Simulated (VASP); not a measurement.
# Cu3C (Fm-3m) in VASP: relaxation of cell and atoms with PBE

Aim: the relaxation of cell and atoms of Cu3C with PBE.

Program: VASP 6.6.1. These are calculated values, not measurements. Logs are shortened: lines on timing, memory, paths and dates and some standing lists are left out, and cuts for length are marked.

**1. The cell of the first run**

It takes space group Fm-3m (No. 225, cubic). The conventional cell has a = 5.491 Å, b = 5.491 Å, c = 5.491 Å, α = 90.00°, β = 90.00°, γ = 90.00°. Within 3.1 Å of Cu (site symmetry -43m) lie 10 Cu at 2.38 to 2.75 Å and 4 C at 2.38 Å. Cu (site symmetry m-3m) has 8 Cu at 2.38 Å and 6 C at 2.75 Å within 3.1 Å. Within 3.1 Å of C (site symmetry m-3m) lie 14 Cu at 2.38 to 2.75 Å.

The cell was generated, and may not be a known phase.

**2. Relaxation of cell and atoms, PBE**

File INCAR:

```
PREC     = Accurate       # precision mode
ENCUT    = 600            # plane-wave cutoff, eV
EDIFF    = 1E-7           # SCF threshold, eV
ISMEAR   = 0              # smearing method
SIGMA    = 0.2            # smearing width, eV
LREAL    = False          # projectors in reciprocal space
LASPH    = True           # aspherical terms in the spheres
NELM     = 120            # most SCF steps
ALGO     = Normal         # electronic algorithm
ISIF     = 3              # what is computed and relaxed
LWAVE    = False          # write WAVECAR
LCHARG   = False          # write CHGCAR
GGA      = PE             # functional
IBRION   = 2              # ionic algorithm
NSW      = 36             # ionic steps
EDIFFG   = -0.08          # ionic threshold
GGA_COMPAT= False        
NELMIN   = 4
```

File KPOINTS:

```
regular mesh
0
Gamma
  6 6 6
```

File POSCAR:

```
Cu3C
1.0
    0.0000000000      2.7457316500      2.7457316500
    2.7457316500      0.0000000000      2.7457316500
    2.7457316500      2.7457316500      0.0000000000
Cu C
3 1
Direct
    0.2500000000      0.2500000000      0.2500000000
    0.7500000000      0.7500000000      0.7500000000
    0.5000000000      0.5000000000      0.5000000000
    0.0000000000      0.0000000000      0.0000000000
```

Potentials or basis: VASP PAW PBE potentials, release 64 (Cu, C).

Launch:

```
> cat potpaw_PBE.64/Cu/POTCAR potpaw_PBE.64/C/POTCAR > POTCAR
> mpirun -np 1 vasp_std > vasp.out
```

OUTCAR:

```text
PREC = Accurate
   ENCUT = 600
   EDIFF = 1E-7
   ISMEAR = 0
   LREAL = False
   LASPH = True
   NELM = 120
   ISIF = 3
   GGA = PE
   IBRION = 2
   NSW = 36
   EDIFFG = -0.08
   NELMIN = 4

 ion  position               nearest neighbor table
   1  0.250  0.250  0.250-   3 2.38   4 2.38   4 2.38   4 2.38   4 2.38   3 2.38   3 2.38   3 2.38
                             2 2.75   2 2.75   2 2.75   2 2.75   2 2.75   2 2.75
   2  0.750  0.750  0.750-   3 2.38   4 2.38   3 2.38   3 2.38   3 2.38   4 2.38   4 2.38   4 2.38
                             1 2.75   1 2.75   1 2.75   1 2.75   1 2.75   1 2.75
   3  0.500  0.500  0.500-   1 2.38   2 2.38   1 2.38   1 2.38   1 2.38   2 2.38   2 2.38   2 2.38

   4  0.000  0.000  0.000-   1 2.38   2 2.38   2 2.38   2 2.38   2 2.38   1 2.38   1 2.38   1 2.38

  LATTYP: Found a face centered cubic cell.
 ALAT       =     5.4914633000

  Lattice vectors:

 A1 = (   0.0000000000,   2.7457316500,   2.7457316500)
 A2 = (   2.7457316500,   0.0000000000,   2.7457316500)
 A3 = (   2.7457316500,   2.7457316500,   0.0000000000)

Analysis of symmetry for initial positions (statically):
=====================================================================
 Subroutine PRICEL returns:
 Original cell was already a primitive cell.

 Routine SETGRP: Setting up the symmetry group for a
 face centered cubic supercell.

 Subroutine GETGRP returns: Found 48 space group operations
 (whereof 48 operations were pure point group operations)
 out of a pool of 48 trial point group operations.

The static configuration has the point symmetry O_h .

Analysis of symmetry for dynamics (positions and initial velocities):
=====================================================================
 Subroutine PRICEL returns:
 Original cell was already a primitive cell.

 Routine SETGRP: Setting up the symmetry group for a
 face centered cubic supercell.

 Subroutine GETGRP returns: Found 48 space group operations
 (whereof 48 operations were pure point group operations)
 out of a pool of 48 trial point group operations.

The dynamic configuration has the point symmetry O_h .

 Subroutine INISYM returns: Found 48 space group operations
 (whereof 48 operations are pure point group operations),
 and found     1 'primitive' translations

----------------------------------------------------------------------------------------

                                     Primitive cell

  volume of cell :      41.4004

  direct lattice vectors                    reciprocal lattice vectors
     0.000000000  2.745731650  2.745731650    -0.182100825  0.182100825  0.182100825
     2.745731650  0.000000000  2.745731650     0.182100825 -0.182100825  0.182100825
     2.745731650  2.745731650  0.000000000     0.182100825  0.182100825 -0.182100825

  length of vectors
     3.883050938  3.883050938  3.883050938     0.315407882  0.315407882  0.315407882

  position of ions in fractional coordinates (direct lattice)
     0.250000000  0.250000000  0.250000000
     0.750000000  0.750000000  0.750000000
     0.500000000  0.500000000  0.500000000
     0.000000000  0.000000000  0.000000000

  ion indices of the primitive-cell ions
   primitive index   ion index
                 1           1
                 2           2
                 3           3
                 4           4

----------------------------------------------------------------------------------------

 KPOINTS: regular mesh

Automatic generation of k-mesh.
 Grid dimensions read from file:
 generate k-points for:    6    6    6

 Generating k-lattice:

  Cartesian coordinates                     Fractional coordinates (reciprocal lattice)
    -0.030350138  0.030350138  0.030350138     0.166666667  0.000000000  0.000000000
     0.030350138 -0.030350138  0.030350138     0.000000000  0.166666667  0.000000000
     0.030350138  0.030350138 -0.030350138     0.000000000  0.000000000  0.166666667

  Length of vectors
     0.052567980  0.052567980  0.052567980

  Shift w.r.t. Gamma in fractional coordinates (k-lattice)
     0.000000000  0.000000000  0.000000000

 Subroutine IBZKPT returns following result:
 ===========================================

 Found     16 irreducible k-points:

 Following reciprocal coordinates:
            Coordinates               Weight
  0.000000  0.000000  0.000000      1.000000
  0.166667  0.000000  0.000000      8.000000
  0.333333  0.000000  0.000000      8.000000
  0.500000  0.000000  0.000000      4.000000
  0.166667  0.166667  0.000000      6.000000
  0.333333  0.166667  0.000000     24.000000
[... 8 lines left out ...]
 -0.333333  0.333333  0.166667     24.000000
 -0.333333  0.500000  0.166667     12.000000
   k-points           NKPTS =     16   k-points in BZ     NKDIM =     16   number of bands    NBANDS=     22
   number of dos      NEDOS =    301   number of ions     NIONS =      4
   total plane-waves  NPLWV =  32768
   dimension x,y,z NGX =    32 NGY =   32 NGZ =   32
   dimension x,y,z NGXF=    64 NGYF=   64 NGZF=   64
   ions per type =               3   1
   NGX,Y,Z   is equivalent  to a cutoff of  13.70, 13.70, 13.70 a.u.
   NGXF,Y,Z  is equivalent  to a cutoff of  27.40, 27.40, 27.40 a.u.
 SYSTEM =  unknown system
   PREC   = accura    normal or accurate (medium, high low for compatibility)
   ISTART =      0    job   : 0-new  1-cont  2-samecut
   ICHARG =      2    charge: 1-file 2-atom 10-const
   ISPIN  =      1    spin polarized calculation?
   LNONCOLLINEAR =      F non collinear calculations
   LSORBIT =      F    spin-orbit coupling
   LASPH  =      T    aspherical Exc in radial PAW
   ENCUT  =  600.0 eV  44.10 Ry    6.64 a.u.   7.76  7.76  7.76*2*pi/ulx,y,z
   NELM   =    120;   NELMIN=  4; NELMDL= -5     # of ELM steps
   EDIFF  = 0.1E-06   stopping-criterion for ELM
   LREAL  =      F    real-space projection
   EDIFFG = -.8E-01   stopping-criterion for IOM
   NSW    =     36    number of steps for IOM
   IBRION =      2    ionic relax: 0-MD 1-quasi-New 2-CG
   NFREE  =      1    steps in history (QN), initial steepest desc. (CG)
   ISIF   =      3    stress and relaxation
   ISYM   =      2    0-nonsym 1-usesym 2-fastsym
   POTIM  = 0.5000    time-step for ionic-motion
   TEBEG  =    0.0;   TEEND  =   0.0 temperature during run
   PSTRESS=    0.0 pullay stress
   NELECT =      37.0000    total number of electrons
   NUPDOWN=      -1.0000    fix difference up-down
   EMIN   =  10.00;   EMAX   =-10.00  energy-range for DOS
   EFERMI =   0.00;   METHOD = LEGACY
   ISMEAR =     0;   SIGMA  =   0.20  broadening in eV -4-tet -1-fermi 0-gaus
   EFERMI_NEDOS =   21; number of points for ismear=-14 and -15
   IALGO  =     38    algorithm
   IMIX   =      4    mixing-type and parameters
     AMIX     =   0.40;   BMIX     =  1.00
     AMIX_MAG =   1.60;   BMIX_MAG =  1.00
  volume/ion in A,a.u.               =      10.35        69.85
  Fermi-wavevector in a.u.,A,eV,Ry     =   1.576911  2.979931 33.832925  2.486650
  Thomas-Fermi vector in A             =   2.677673
   LORBIT       =      0    0 simple, 1 ext, 2 COOP (PROOUT), +10 PAW based schemes
   GGA     = PE    functional components
   LHFCALC =     F    Hartree Fock is set to
   AEXX    =    0.0000 exact exchange contribution
   IVDW    =     0    specifies the selected vdW correction
   LEPSILON=     F    determine dielectric tensor
   LRPA    =     F    only Hartree local field effects (RPA)
 conjugate gradient relaxation of ions
 non-spin polarized calculation
 Gauss-broadening in eV      SIGMA  =   0.20
  energy-cutoff  :      600.00
  volume of cell :       41.40
 maximum number of plane-waves:      1411
   NGX = 15   NGY = 15   NGZ = 15

--------------------------------------- Ionic step        1  -------------------------------------------

 number of electron      37.0000009 magnetization

 Free energy of the ion-electron system (eV)
  ---------------------------------------------------
  ext. energy  EPLUGINS =         0.00000000
  ---------------------------------------------------
  free energy    TOTEN  =       -16.08766877 eV

  energy without entropy =      -16.05216656  energy(sigma->0) =      -16.06991767

------------------------ aborting loop because EDIFF is reached ----------------------------------------

  FORCE on cell =-STRESS in cart. coord.  units (eV):
  Direction    XX          YY          ZZ          XY          YZ          ZX
  --------------------------------------------------------------------------------------
  -------------------------------------------------------------------------------------
  Total        1.1286681      1.1286681      1.1286681      0.0000000     -0.0000000      0.0000000
  in kB       43.6789891     43.6789891     43.6789891      0.0000000     -0.0000000      0.0000000
  external PRESSURE =      43.6789891 kB  Pullay stress =       0.0000000 kB

 VOLUME and BASIS-vectors are now :
 -----------------------------------------------------------------------------
  energy-cutoff  :      600.00
  volume of cell :       41.40
      direct lattice vectors                 reciprocal lattice vectors
     0.000000000  2.745731650  2.745731650    -0.182100825  0.182100825  0.182100825
     2.745731650  0.000000000  2.745731650     0.182100825 -0.182100825  0.182100825
     2.745731650  2.745731650  0.000000000     0.182100825  0.182100825 -0.182100825
[... 39 lines left out ...]
 POSITION                                       TOTAL-FORCE (eV/Angst)
 -----------------------------------------------------------------------------------
      1.39155      1.39155      1.39155        -0.000000     -0.000000     -0.000000
      4.17466      4.17466      4.17466         0.000000     -0.000000      0.000000
      2.78311      2.78311      2.78311         0.000000      0.000000      0.000000
      2.78311     -0.00000      2.78311         0.000000      0.000000      0.000000
 -----------------------------------------------------------------------------------
    total drift:                               -0.000000     -0.000000      0.000000

  FREE ENERGIE OF THE ION-ELECTRON SYSTEM (eV)
  ---------------------------------------------------
  free  energy   TOTEN  =       -16.0992020933 eV

  energy  without entropy=      -16.0630433061  energy(sigma->0) =      -16.08112270

--------------------------------------- Ionic step        3  -------------------------------------------

 number of electron      36.9999967 magnetization

 Free energy of the ion-electron system (eV)
  ---------------------------------------------------
  ext. energy  EPLUGINS =         0.00000000
  ---------------------------------------------------
  free energy    TOTEN  =       -16.10274729 eV

  energy without entropy =      -16.06690468  energy(sigma->0) =      -16.08482599

 E-fermi :   7.7860     XC(G=0): -12.7315

 val. band max:        7.6979656323   @ k =  -0.1667   0.1667   0.0000
 cond. band min:       7.8094986764   @ k =   0.3333   0.1667   0.0000
 fundamental gap:      0.1115330441
 Fermi energy:         7.7860291778

 k-point     1 :       0.0000    0.0000    0.0000
  band No.  band energies     occupation
      1      -4.7728      2.00000
      2       2.9283      2.00000
      3       2.9283      2.00000
      4       2.9283      2.00000
      5       3.2810      2.00000
      6       3.2810      2.00000
[... 14 lines left out ...]
     21      13.6998      0.00000
     22      13.6998      0.00000
[... 395 lines left out ...]
 POSITION                                       TOTAL-FORCE (eV/Angst)
 -----------------------------------------------------------------------------------
      1.38533      1.38533      1.38533        -0.000000      0.000000      0.000000
      4.15599      4.15599      4.15599         0.000000      0.000000      0.000000
      2.77066      2.77066      2.77066        -0.000000     -0.000000     -0.000000
      0.00000      0.00000      0.00000        -0.000000     -0.000000     -0.000000
 -----------------------------------------------------------------------------------
    total drift:                               -0.000000     -0.000000      0.000000

  FREE ENERGIE OF THE ION-ELECTRON SYSTEM (eV)
  ---------------------------------------------------
  free  energy   TOTEN  =       -16.1027472943 eV

  energy  without entropy=      -16.0669046831  energy(sigma->0) =      -16.08482599

 reached required accuracy - stopping structural energy minimisation
```

It took 2.6 min on 1 thread of Intel Xeon 8481C, shared host; peak memory 0.18 GiB.

What came out:

```yaml
Free_energy: -16.1027 eV
Relaxed_volume: 10.63 Å³/atom
Relaxed_cell: a = 3.918 Å, b = 3.918 Å, c = 3.918 Å, α = 60.00°, β = 60.00°, γ = 60.00°
Space_group_after_relaxing_to_0.1_Å: Fm-3m (No. 225)
Energy_gained_by_relaxing: 3.8 meV/atom
Ionic_steps: 3
Pressure_after_relaxing: 0.0 GPa
Band_gap_on_the_k_mesh: zero (an odd number of electrons rules out a gap without spin polarisation)
```

The path:
```
step  energy change (eV)  largest force (eV/Å)  pressure (GPa)  volume (Å³)
   1              0.0000                0.0000            4.37        41.40
   2             -0.0115                0.0000           -1.93        43.11
   3             -0.0151                0.0000           -0.03        42.54
```

Final structure:
```
Cu C
1.0
     0.00000    2.77066    2.77066
     2.77066    0.00000    2.77066
     2.77066    2.77066    0.00000
Cu C
3 1
Direct
  0.25000 0.25000 0.25000
  0.75000 0.75000 0.75000
  0.50000 0.50000 0.50000
  0.00000 0.00000 0.00000
```

The gap in the log of VASP goes by the Fermi energy; the results here count the filled bands.